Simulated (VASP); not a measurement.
**CaO: single point with r2SCAN**

CaO:

```xyz
2
Lattice="0.0092 2.4490 2.4490 2.4490 0.0092 2.4490 2.4582 2.4582 0.0000" Properties=species:S:1:pos:R:3 pbc="T T T"
Ca    0.0000    0.0000    0.0000
O     2.4582    2.4582    2.4490
```

This cell differs from its parent crystal: strain +0.0075 x Voigt [0, 0, 0, 0, 0, 1].

```json
{
 "Program": "VASP 6.6.1",
 "Task": "single point",
 "Functional": "r2SCAN",
 "Potentials or basis": "VASP PAW PBE potentials, release 64 (Ca_sv, O)",
 "Cutoff": "520 eV",
 "k mesh": "8 × 8 × 8",
 "Occupations": "gaussian, width 0.05 eV",
 "Spin": "no spin polarisation",
 "Dipole correction": "no",
 "Further INCAR settings": "ALGO = Normal; EDIFF = 1e-06; NBANDS = 15"
}
```

| Property | Result |
| --- | --- |
| Pressure | -5.7 GPa |
| Band gap on the k mesh | 4.18 eV (least direct gap 4.56 eV) |

Stress tensor (GPa, compression positive):
```
-5.67 -0.58  0.00
-0.58 -5.67  0.00
 0.00  0.00 -5.67
```

Levels at points of the mesh, in eV from the valence-band top:
| k point | band 5 | band 6 | band 7 | band 8 | band 9 | band 10 | band 11 | band 12 |
| --- | --- | --- | --- | --- | --- | --- | --- | --- |
| (0.00, 0.00, 0.00) | -16.38 | -0.03 | -0.01 | 0.00 | 4.95 | 6.66 | 6.69 | 6.73 |
| (0.50, 0.00, 0.00) | -15.34 | -2.49 | -1.13 | -1.10 | 7.42 | 8.71 | 8.75 | 8.76 |
| (0.50, 0.50, 0.00) | -16.16 | -1.33 | -0.41 | -0.38 | 4.18 | 8.33 | 9.29 | 9.83 |
| (0.00, 0.00, 0.50) | -15.34 | -2.49 | -1.10 | -1.08 | 7.40 | 8.68 | 8.73 | 8.76 |
| (0.50, 0.00, 0.50) | -16.16 | -1.33 | -0.40 | -0.40 | 4.18 | 8.33 | 9.29 | 9.83 |

Wall time 2.8 min on 1 thread of Intel Xeon 8481C, with other jobs on the host, peak memory 0.2 GiB.

Caveat: the cell differs from its parent crystal (strain +0.0075 x Voigt [0, 0, 0, 0, 0, 1]); the cell stands under tension; the PAW data sets were made with another functional, which shifts forces and pressure a little. A k mesh can miss the band edges.
